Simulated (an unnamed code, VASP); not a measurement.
Ga2SnTe2: VASP beside the unnamed code

```
Ga Sn Te
1.0
     4.61558    0.00000    0.00000
     0.00000    4.61558    0.00000
     0.00000    0.00000    6.10202
Ga Sn Te
2 1 2
Direct
  0.50000 0.50000 0.72471
  0.50000 0.50000 0.27529
  0.00000 0.00000 0.00000
  0.50000 0.00000 0.50000
  0.00000 0.50000 0.50000
```

Change from the starting cell: species swapped into the BaAs2Pd2 type (P4/mmm, No. 123).

Alike in both runs: task single point; functional PBE; k mesh 4 × 4 × 4; occupations gaussian, width 0.1 eV; no spin polarisation.

|  | VASP | unnamed code |
| --- | --- | --- |
| version | VASP 6.6.1 | unnamed code |
| potentials or method | VASP PAW PBE potentials, release 64 (Ga_d, Sn_d, Te) | scalar-relativistic, plane waves, PAW |
| plane-wave cutoff (eV) | 520 | 420 |
| valence electrons in the cell | 52 | 72 |

```csv
,VASP,unnamed code,unnamed code less VASP
gap on the k mesh at the Fermi level (eV),none,none,-
pressure (GPa),10.6,10.5,-0.05
"traceless stress, the component that is largest in VASP (GPa)",-6.37,-6.33,+0.036
rms of the force components (eV/Å),1.165,1.159,-0.0060
```

Atom by atom the forces differ by 0.006 eV/Å (rms over components). A gap of «none» marks a metal or a gap that the smearing closes. VASP's potentials hold 52 valence electrons a cell and the unnamed code's 72, so a difference there can come from the potentials and not from the codes.

Neither program's run includes spin-orbit coupling.

How long it took:

- unnamed code: 3.4 s of wall time on 1 thread of an Intel Xeon 6975P-C (Granite Rapids), started by `dft run input.yaml --threads 1 --pin off --max-ram 2560MiB --backend cpu --events-out ev --progress --plain --runs-dir out`.

Each time is that of a single run on a host shared with other jobs, which can slow it. A time includes anything else that the run computed. The unnamed code was a development build. These times show the scale of the cost.
